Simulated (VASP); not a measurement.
Here is a VASP 6.6.1 calculation.

File POSCAR:

```
Ta2C
1.0
    3.1059007354      0.0000000000      0.0000000000
   -1.5529503677      2.6897889385      0.0000000000
    0.0000000000      0.0000000000      4.9464000000
Ta C
2 1
Direct
    0.3333333333      0.6666666667      0.2520100000
    0.6666666667      0.3333333333      0.7479900000
    0.0000000000      0.0000000000      0.0000000000
```

The input INCAR.step1:

```
ALGO = Normal ; EDIFF = 1E-5
ENCUT = 770 ; GGA = PE
GGA_COMPAT = False ; ISMEAR = 0
ISYM = -1 ; KPAR = 1
LASPH = True ; LCHARG = False
LREAL = False ; LWAVE = True
NBANDS = 20 ; NELM = 120
PREC = Accurate ; SIGMA = 0.1
```

INCAR.step2

```
ALGO = Normal ; EDIFF = 1E-6
ENCUT = 770 ; GGA_COMPAT = False
ISIF = 2 ; ISMEAR = 0
ISTART = 1 ; ISYM = -1
KPAR = 1 ; LASPH = True
LCHARG = True ; LELF = True
LMIXTAU = True ; LREAL = False
LVHAR = True ; LWAVE = False
METAGGA = R2SCAN ; NBANDS = 20
NELM = 120 ; PREC = Accurate
SIGMA = 0.1
```

File KPOINTS:

```
explicit points
432
Reciprocal
  0.04166667   0.04166667   0.08333333 2
  0.04166667   0.04166667   0.25000000 2
  0.04166667   0.04166667   0.41666667 2
  0.04166667   0.04166667   0.58333333 2
  0.04166667   0.04166667   0.75000000 2
  0.04166667   0.04166667   0.91666667 2
[... 424 lines left out ...]
  0.45833333   0.95833333   0.75000000 2
  0.45833333   0.95833333   0.91666667 2
```

Potentials or basis: VASP PAW PBE potentials, release 64 (Ta_pv, C).

Command:

```bash
$ cat potpaw_PBE.64/Ta_pv/POTCAR potpaw_PBE.64/C/POTCAR > POTCAR
$ cp INCAR.step1 INCAR
$ mpirun -np 4 vasp_std > vasp.out
$ cp INCAR.step2 INCAR
$ mpirun -np 4 vasp_std > vasp.out
```

Problem. Estimate the largest force.

Solution. 0.301 eV/Å.

Problem. Estimate the band gap on the k mesh.

Solution. Zero (bands 13 and 14 overlap by 0.54 eV).

Stress tensor (GPa, compression positive):
```
 1.96  0.03  0.04
 0.03  1.99 -0.02
 0.04 -0.02  1.60
```

Caveat: the PAW data sets were made with another functional, which shifts forces and pressure a little; spin-orbit coupling is left out, which moves the levels of the heavy elements.

Cost: the r2SCAN single point behind this (3 atoms in its input) took 12 min on 4 MPI ranks of AMD EPYC 7R43 (Zen 3). The host was shared, so the time is rough.
